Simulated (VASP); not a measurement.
# HCl (P1) in VASP: a series of runs, part 2 of 2

VASP 6.6.1. The steps go on from the part before.

**3. Single point, PBEsol**

The input, INCAR:

```
SYSTEM = HCl
ALGO = Normal
EDIFF = 1E-7
ENCUT = 520
GGA = PS
ISIF = 2
ISMEAR = -1
LASPH = .TRUE.
LCHARG = .FALSE.
LREAL = Auto
LWAVE = .FALSE.
NBANDS = 46
NELM = 100
PREC = Accurate
SIGMA = 0.16
```

The input, KPOINTS:

```
k-points
0
G
  3 3 3
  0 0 0
```

The input, POSCAR:

```
HCl
1.0
    0.0000000000      5.6362490000      5.6362490000
    5.6362490000      0.0000000000      5.6362490000
    5.6362490000      5.6362490000      0.0000000000
H Cl
8 8
Direct
   -0.2519760926      0.3841207157     -0.3951386818
    0.2006121447     -0.8934665591      1.2471060097
    0.1033843608      0.2808605511     -0.1335107800
    0.3816988923      0.7152540635      0.0179818173
    0.6617965246     -0.0999157418     -0.1830561425
    0.4597383827     -0.1840408399      0.5497095675
    0.4416767251      0.1309558893      0.2337192697
    0.7056377389      0.4974673759      0.2866888954
    0.2490397426      0.2770193439      0.1617831292
    0.2238368106      0.1532756981      0.7844046635
    0.3030650349      0.7920782066      0.1538523227
    0.2712974533      0.8035840858      0.6623376646
    0.8398759530      0.2627013107      0.2184342814
    0.7092749096      0.2924019148      0.8042849065
    0.7384166313      0.6760169751      0.2679264170
    0.7356310908      0.7122644865      0.8376670371
```

Potentials or basis: VASP PAW PBE potentials, release 64 (H, Cl).

Run with:

```bash
$ cat potpaw_PBE.64/H/POTCAR potpaw_PBE.64/Cl/POTCAR > POTCAR
$ mpirun -np 1 vasp_std > vasp.out
```

Wall time 4 min (1 thread of AMD EPYC 9R45 (Zen 5), shared host); peak memory 0.49 GiB.

The run converged. Its results:

```yaml
Free_energy: -46.3912 eV
Pressure: 0.3 GPa
Largest_force: 3.569 eV/Å
Band_gap_on_the_k_mesh: 1.77 eV (least direct gap 1.79 eV)
```

Forces on the atoms (eV/Å):
```
H    0.226  0.078 -0.126
H    0.252 -0.584  0.034
H    3.510 -0.643 -0.020
H   -1.569 -0.514  0.259
H    0.786 -0.469  0.614
H    0.057 -0.139 -0.851
H    0.678 -2.505 -0.069
H   -0.317  0.232  0.987
Cl  -0.950  3.030 -0.345
Cl  -3.425  0.020  0.549
Cl   2.128  1.006 -1.138
Cl  -0.409  0.123  0.701
Cl   0.552  0.080  0.014
Cl  -0.282 -0.179  0.225
Cl   0.117  0.158 -0.757
Cl  -1.355  0.305 -0.075
```

Stress tensor (GPa, compression positive):
```
 2.69  0.52 -0.27
 0.52 -1.19 -0.70
-0.27 -0.70 -0.46
```

Levels at points of the mesh, in eV from the valence-band top:
```
           k point  band 28  band 29  band 30  band 31  band 32  band 33  band 34  band 35  band 36  band 37
(0.00, 0.00, 0.00)    -0.46    -0.37    -0.24    -0.10    -0.02     1.77     3.59     5.38     5.73     6.06
```

Caveat: the PAW data sets were made with another functional, which shifts forces and pressure a little; an odd mesh through Γ misses points on the zone boundary, where band edges can lie.

**4. Single point, PBEsol**

The input, INCAR:

```
SYSTEM = HCl
  PREC = Accurate
  ENCUT = 520
  EDIFF = 1E-7
  ISMEAR = -1
  SIGMA = 0.16
  LREAL = Auto
  LASPH = .TRUE.
  NELM = 60
  ALGO = Normal
  ISIF = 2
  LWAVE = .FALSE.
  LCHARG = .TRUE.
  GGA = PS
  LELF = .TRUE.
  LVHAR = .TRUE.
  NBANDS = 46
```

The input, KPOINTS:

```
regular mesh
0
G
  3 3 3
  0 0 0
```

The input, POSCAR:

```
HCl
1.0
    0.0000000000      5.6362490000      5.6362490000
    5.6362490000      0.0000000000      5.6362490000
    5.6362490000      5.6362490000      0.0000000000
H Cl
8 8
Direct
   -0.3223775245      0.3905611693     -0.4079131351
    0.0711111237     -0.7396053652      1.2000356975
    0.1653936865      0.0690175328     -0.0527301047
    0.2349080035      0.7822401033      0.0449589789
    0.7468353510     -0.2064050045     -0.0803992159
    0.4485252515     -0.2597117338      0.5247106719
    0.2809403914      0.3299978408     -0.0695586728
    0.7200977104      0.4327079943      0.2860501727
    0.2572278123      0.3204790988      0.1296252171
    0.2383145244      0.1719938207      0.7663784904
    0.3157241634      0.7723221596      0.1608339163
    0.3160790093      0.7500733200      0.7072966436
    0.8527834735      0.2270126817      0.2683522321
    0.7005013441      0.3244356309      0.7762609494
    0.7143669487      0.6446397240      0.2739321843
    0.7021158930      0.7337149228      0.8265071327
```

Run with:

```bash
$ cat potpaw_PBE.64/H/POTCAR potpaw_PBE.64/Cl/POTCAR > POTCAR
$ mpirun -np 1 vasp_std > vasp.out
```

Run time: 4.3 min. Hardware: 1 thread of AMD EPYC 9R45 (Zen 5), shared host; peak memory 0.49 GiB.

Results (log left out):

```yaml
Free_energy: -47.9647 eV
Pressure: 0.5 GPa
Largest_force: 2.507 eV/Å
Band_gap_on_the_k_mesh: 3.45 eV
```

Forces on the atoms (eV/Å):
```
H    0.745  1.196  0.042
H    0.590 -0.370 -0.761
H    0.688  0.868 -1.309
H    0.100  0.764  0.115
H   -0.068 -0.073 -0.191
H   -0.264  0.136  0.199
H    1.326  1.481 -0.204
H    0.343  0.073  1.068
Cl  -1.825 -1.718 -0.052
Cl  -0.095 -1.100  2.082
Cl   0.476 -0.551 -1.193
Cl   0.150 -0.449 -0.256
Cl  -1.075  0.634 -0.278
Cl  -0.987 -0.871  0.112
Cl   0.713 -0.097 -0.289
Cl  -0.816  0.078  0.915
```

Stress tensor (GPa, compression positive):
```
 0.88 -1.60 -0.52
-1.60 -0.54 -1.13
-0.52 -1.13  1.24
```

Levels at points of the mesh, in eV from the valence-band top:
```tsv
k point	band 30	band 31	band 32	band 33	band 34	band 35
(0.00, 0.00, 0.00)	-0.67	-0.45	0.00	3.45	4.31	5.13
```

Caveat: the atoms stand as in a frame of molecular dynamics; this functional lacks dispersion, which holds the molecules together, so the pressure and a relaxed volume are unreliable; the PAW data sets were made with another functional, which shifts forces and pressure a little; an odd mesh through Γ misses points on the zone boundary, where band edges can lie.

**5. Single point, PBEsol**

The input, INCAR:

```
SYSTEM = HCl
ALGO     = Normal         ! electronic algorithm
EDIFF    = 1E-6           ! SCF threshold, eV
ENCUT    = 520            ! plane-wave cutoff, eV
GGA      = PS             ! functional
ISIF     = 2              ! what is computed and relaxed
ISMEAR   = -1             ! smearing method
LASPH    = .TRUE.         ! aspherical terms in the spheres
LCHARG   = .TRUE.         ! write CHGCAR
LELF     = .TRUE.         ! ELF
LREAL    = Auto         
LVHAR    = .TRUE.       
LWAVE    = .FALSE.        ! write WAVECAR
NBANDS   = 46             ! bands
NELM     = 80             ! most SCF steps
PREC     = Accurate       ! precision mode
SIGMA    = 0.16           ! smearing width, eV
```

The input, KPOINTS:

```
k-points
0
G
  3 3 3
  0 0 0
```

The input, POSCAR:

```
HCl
1.0
    0.0000000000      5.6362490000      5.6362490000
    5.6362490000      0.0000000000      5.6362490000
    5.6362490000      5.6362490000      0.0000000000
H Cl
8 8
Direct
   -0.1824262910      0.1536305440     -0.2004347217
    0.0227988508     -0.7849901592      1.2293637133
    0.2576536274      0.0359458924     -0.0654158466
    0.1397471971      0.6894567646      0.2944245366
    0.8050833098     -0.3064892981     -0.0878332380
    0.4766467912     -0.3450344369      0.5805279362
    0.3187580960      0.5015214906     -0.0277666938
    0.6853494230      0.4915858047      0.3314793225
    0.2482502104      0.3365713616      0.1291461751
    0.2438235074      0.1883788314      0.7791972995
    0.2920381977      0.7550234207      0.1811488456
    0.3478909466      0.7129209515      0.7349213990
    0.8624796385      0.1757285741      0.2770016016
    0.7271325309      0.3458860671      0.7601686867
    0.6955246299      0.6725306139      0.2664271930
    0.7217920997      0.7405457069      0.7803061930
```

Run with:

```bash
$ cat potpaw_PBE.64/H/POTCAR potpaw_PBE.64/Cl/POTCAR > POTCAR
$ mpirun -np 1 vasp_std > vasp.out
```

It took 3.8 min on 1 thread of AMD EPYC 9R45 (Zen 5), shared host; peak memory 0.5 GiB.

The run converged. Its results:

- Free energy: -48.9957 eV
- Pressure: 2.0 GPa
- Largest force: 2.610 eV/Å
- Band gap on the k mesh: 5.01 eV (least direct gap 5.06 eV)

Forces in eV/Å, atoms in the order of the input:
```
H   -0.557  0.365 -0.295
H   -0.037  0.079  0.553
H    0.039  1.646 -1.397
H    0.210 -0.180 -0.527
H   -0.248 -0.547 -0.163
H   -1.207 -0.144  0.381
H   -0.367  0.253 -1.385
H   -0.519  0.160 -0.211
Cl   0.317  0.270  0.861
Cl  -0.099 -2.025  1.643
Cl  -0.215  0.410  0.123
Cl   1.713 -0.673  0.076
Cl   0.276 -0.327 -0.702
Cl   0.018  0.074  0.197
Cl   0.371 -0.001  0.370
Cl   0.306  0.641  0.476
```

Stress tensor (GPa, compression positive):
```
 2.02 -0.61 -0.14
-0.61  2.21 -0.64
-0.14 -0.64  1.91
```

Levels at points of the mesh, in eV from the valence-band top:
| k point | band 29 | band 30 | band 31 | band 32 | band 33 | band 34 | band 35 | band 36 |
| --- | --- | --- | --- | --- | --- | --- | --- | --- |
| (0.00, 0.00, 0.00) | -0.34 | -0.18 | -0.13 | -0.05 | 5.01 | 5.96 | 6.07 | 6.36 |

Caveat: the atoms stand as in a frame of molecular dynamics; this functional lacks dispersion, which holds the molecules together, so the pressure and a relaxed volume are unreliable; the PAW data sets were made with another functional, which shifts forces and pressure a little; an odd mesh through Γ misses points on the zone boundary, where band edges can lie.

**6. Summary**

```tsv
cell	gap on the mesh (eV)	pressure (GPa)	largest force (eV/Å)
as given, atomic positions A	3.80	1.9	5.07
as given, atomic positions B	1.77	0.3	3.57
as given, atomic positions C	3.45	0.5	2.51
as given, atomic positions D	5.01	2.0	2.61
```

Alike in all rows: task single point; level PBEsol; potentials or basis VASP PAW PBE potentials, release 64 (H, Cl); no spin polarisation; k mesh 3 × 3 × 3; cutoff (eV) 520; smearing fermi-dirac 0.16 eV.

Caveats: the PAW data sets were made with another functional, which shifts forces and pressure a little; an odd mesh through Γ misses points on the zone boundary, where band edges can lie; this functional lacks dispersion, which holds the molecules together, so the pressure and a relaxed volume are unreliable (at least some runs); the atoms stand as in a frame of molecular dynamics (at least some runs).

Absolute energies hang on the potentials; compare differences alone.
